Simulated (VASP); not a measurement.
Here is a VASP 6.6.1 calculation.

Contents of INCAR:

```
PREC     = Accurate       # precision mode
ENCUT    = 400            # plane-wave cutoff, eV
EDIFF    = 1E-6           # SCF threshold, eV
ISMEAR   = 0              # smearing method
SIGMA    = 0.05           # smearing width, eV
LREAL    = F              # projectors in reciprocal space
LASPH    = T              # aspherical terms in the spheres
NELM     = 120            # most SCF steps
ALGO     = Normal         # electronic algorithm
ISIF     = 2              # what is computed and relaxed
LWAVE    = F              # write WAVECAR
LCHARG   = F              # write CHGCAR
LDIPOL   = T            
IDIPOL   = 3            
DIPOL    = 0.5 0.5 0.503
GGA      = PE             # functional
IVDW     = 12             # dispersion correction
NBANDS   = 23             # bands
GGA_COMPAT= F            
NELMDL   = -8
```

The input KPOINTS:

```
Automatic mesh
0
Gamma
  9 9 1
```

File POSCAR:

```
GaBiH2
1.0
    4.5373547990      0.0000000000      0.0000000000
   -2.2686773995      3.9294645219      0.0000000000
    0.0000000000      0.0000000000     21.1789844337
Ga Bi H
1 1 2
Direct
    0.3333333333      0.6666666667      0.5244238467
    0.6666666667      0.3333333333      0.4858864465
    0.3333333333      0.6666666667      0.5986587541
    0.6666666667      0.3333333333      0.4013412459
```

Potentials or basis: VASP PAW PBE potentials, release 64 (Ga_d, Bi_d, H).

Command:

```bash
$ cat potpaw_PBE.64/Ga_d/POTCAR potpaw_PBE.64/Bi_d/POTCAR potpaw_PBE.64/H/POTCAR > POTCAR
$ mpirun -np 1 vasp_std > vasp.out
```

Problem. Estimate the band gap on the k mesh.

Solution. 0.30 eV.

Problem. What does it give for the largest force?

Solution. 0.018 eV/Å.

Problem. What does it give for the dispersion energy per atom?

Solution. -0.088 eV.

Forces in eV/Å, atoms in the order of the input:
```
Ga   0.000  0.000  0.018
Bi   0.000  0.000  0.000
H    0.000  0.000 -0.015
H    0.000  0.000 -0.003
```

Caveat: spin-orbit coupling is left out, which moves the levels of the heavy elements.

Time and hardware: the PBE+D3(BJ) single point behind this (4 atoms in its input) took 2 min (wall time) on one MPI rank of Intel Xeon 8481C. The host was shared, so the time is rough.
